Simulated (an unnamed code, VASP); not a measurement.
# RbIn in VASP and in the unnamed code

Contents of INCAR:

```
SYSTEM = RbIn
PREC = Accurate
ENCUT = 520
EDIFF = 1E-6
ISMEAR = -1
SIGMA = 0.05
LREAL = .FALSE.
LASPH = .TRUE.
NELM = 100
ALGO = Normal
ISIF = 2
LWAVE = .FALSE.
LCHARG = .TRUE.
GGA = PE
LELF = .TRUE.
LVHAR = .TRUE.
NBANDS = 30
```

File KPOINTS:

```
Automatic mesh
0
G
  7 7 7
  0 0 0
```

The input POSCAR:

```
RbIn
1.0
    0.0000000000      4.2184947032      4.2184947032
    4.2184947032      0.0000000000      4.2184947032
    4.2184947032      4.2184947032      0.0000000000
Rb In
2 2
Direct
    0.1250000000      0.1250000000      0.1250000000
   -0.1250000000     -0.1250000000     -0.1250000000
    0.3750000000      0.3750000000      0.3750000000
   -0.3750000000     -0.3750000000     -0.3750000000
```

Input for the unnamed code:

```yaml
crystal:
  lattice:
    - [0.0, 4.2184947032, 4.2184947032]
    - [4.2184947032, 0.0, 4.2184947032]
    - [4.2184947032, 4.2184947032, 0.0]
  atoms:
    - { symbol: Rb, position: [0.125, 0.125, 0.125] }
    - { symbol: Rb, position: [-0.125, -0.125, -0.125] }
    - { symbol: In, position: [0.375, 0.375, 0.375] }
    - { symbol: In, position: [-0.375, -0.375, -0.375] }
kpoints:
  mp_grid: { grid: [7, 7, 7] }
  band_path:
    path:
      - [0.0, 0.0, 0.0]
      - [0.5, 0.0, 0.5]
      - [0.625, 0.25, 0.625]
      - [0.375, 0.375, 0.75]
      - [0.0, 0.0, 0.0]
      - [0.5, 0.5, 0.5]
      - [0.5, 0.25, 0.75]
      - [0.5, 0.0, 0.5]
    npoints: 14
scf:
  occupations: { method: fermi_dirac, width: 0.05 }
hamiltonian:
  xc: pbe
  pseudopotentials: { kind: all_electron, lapw: { basis_error: 0.0005 } }
output:
  forces: true
  stress: true
  eigenvalues: true
  populations: true
  dos: { projected: true, de: 0.2, e_range: [-14, 8] }
```

Alike in both runs: task single point; functional PBE; k mesh 7 × 7 × 7; occupations fermi-dirac, width 0.05 eV; no spin polarisation.

|  | VASP | unnamed code |
| --- | --- | --- |
| version | VASP 6.6.1 | unnamed code |
| potentials or method | VASP PAW PBE potentials, release 64 (Rb_sv, In_d), cutoff 520 eV | all-electron LAPW, scalar-relativistic |

|  | VASP | unnamed code | unnamed code less VASP |
| --- | --- | --- | --- |
| pressure (GPa) | 0.0 | 0.0 | -0.01 |

The unnamed code ran all-electron here, and VASP with PAW potentials.

Run times:

|  | VASP | unnamed code |
| --- | --- | --- |
| wall time | not given | 16 s |
| run on | 1 core | 1 thread |
| processor | Intel Xeon 6975P-C (Granite Rapids) | AMD EPYC 9R45 (Zen 5) |
| launch command | `mpirun -np 1 vasp_std > vasp.out` | `dft run input.yaml --threads 1 --pin off --max-ram 3072MiB --backend cpu --events-out ev --progress --plain --runs-dir out` |

Each time is that of a single run on a shared host, so it is rough. A time includes anything else that the run computed. The unnamed code was a development build.
